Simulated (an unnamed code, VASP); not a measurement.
ZnF2: VASP beside the unnamed code

```
CELL_PARAMETERS angstrom
4.71867 0.00000 0.00000
0.00000 4.71867 0.00000
0.00000 0.00000 3.12905
ATOMIC_POSITIONS crystal
Zn 0.00000 0.00000 0.00000
Zn 0.50000 0.50000 0.50000
F 0.30387 0.30387 0.00000
F 0.19613 0.80387 0.50000
F 0.69613 0.69613 0.00000
F 0.80387 0.19613 0.50000
```

Alike in both runs: task single point; functional r2SCAN; k mesh 6 × 6 × 8; occupations gaussian, width 0.02 eV; no spin polarisation.

```csv
,VASP,unnamed code
version,VASP 6.6.1,unnamed code
potentials or method,"VASP PAW PBE potentials, release 64 (Zn, F)","scalar-relativistic, plane waves, PAW"
plane-wave cutoff (eV),660,500
valence electrons in the cell,52,52
```

The unnamed code gave:

```
gap on the k mesh at the Fermi level (eV)                     : 4.29
least direct gap on the mesh (eV)                             : 4.29
pressure (GPa)                                                : -0.6
traceless stress, the component that is largest in VASP (GPa) : 0.08
rms of the force components (eV/Å)                            : 0.013
```

Question: Which values does VASP return?

Answer: gap on the k mesh at the Fermi level (eV): 4.23; least direct gap on the mesh (eV): 4.23; pressure (GPa): -0.4; traceless stress, the component that is largest in VASP (GPa): 0.23; rms of the force components (eV/Å): 0.021.

VASP's potentials were made for PBE, not for r2SCAN. Atom by atom the forces differ by 0.008 eV/Å (rms over components).

Time and hardware:

- unnamed code: 5.8 s of wall time on 4 threads of an Arm Neoverse V1, started by `dft run input.yaml --threads 4 --pin off --max-ram 10240MiB --backend cpu --events-out ev --progress --plain --runs-dir out`.

Each run was timed once on a shared host, so it is rough. A time includes anything else that the run computed. The unnamed code was a development build.
